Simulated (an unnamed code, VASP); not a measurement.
Two plane-wave programs on Si

```
Si
1.0
    -2.40886    2.40886    1.32331
     2.40886   -2.40886    1.32331
     2.40886    2.40886   -1.32331
Si
2
Direct
  0.62500 0.87500 0.75000
  0.37500 0.12500 0.25000
```

Alike in both runs: functional PBE; k mesh 18 × 18 × 18; occupations fermi-dirac, width 0.1 eV; no spin polarisation.

The unnamed code relaxed the structure, and its values are those at the end. VASP's run is a single point on that final structure, the one shown.

|  | VASP | unnamed code |
| --- | --- | --- |
| version | VASP 6.6.1 | unnamed code |
| potentials or method | VASP PAW PBE potentials, release 64 (Si) | PAW with the unnamed code's default frozen-core files, scalar-relativistic |
| plane-wave cutoff (eV) | 520 | 420 |
| valence electrons in the cell | 8 | 8 |

|  | VASP | unnamed code | unnamed code less VASP |
| --- | --- | --- | --- |
| pressure (GPa) | -0.1 | 0.0 | +0.06 |

With one functional, cell and mesh, what is left measures potentials, basis and numerics.

Time and hardware:

- unnamed code: 21 s of wall time on 1 thread of an Intel Xeon Platinum 8488C (Sapphire Rapids), started by `dft run input.yaml --threads 1 --pin off --max-ram 2048MiB --backend cpu --events-out ev --progress --plain --runs-dir out`.

Each time is that of a single run on a shared host, so it is rough. The unnamed code's time covers its whole relaxation, of 6 steps. The unnamed code was a development build. These times show the scale of the cost.
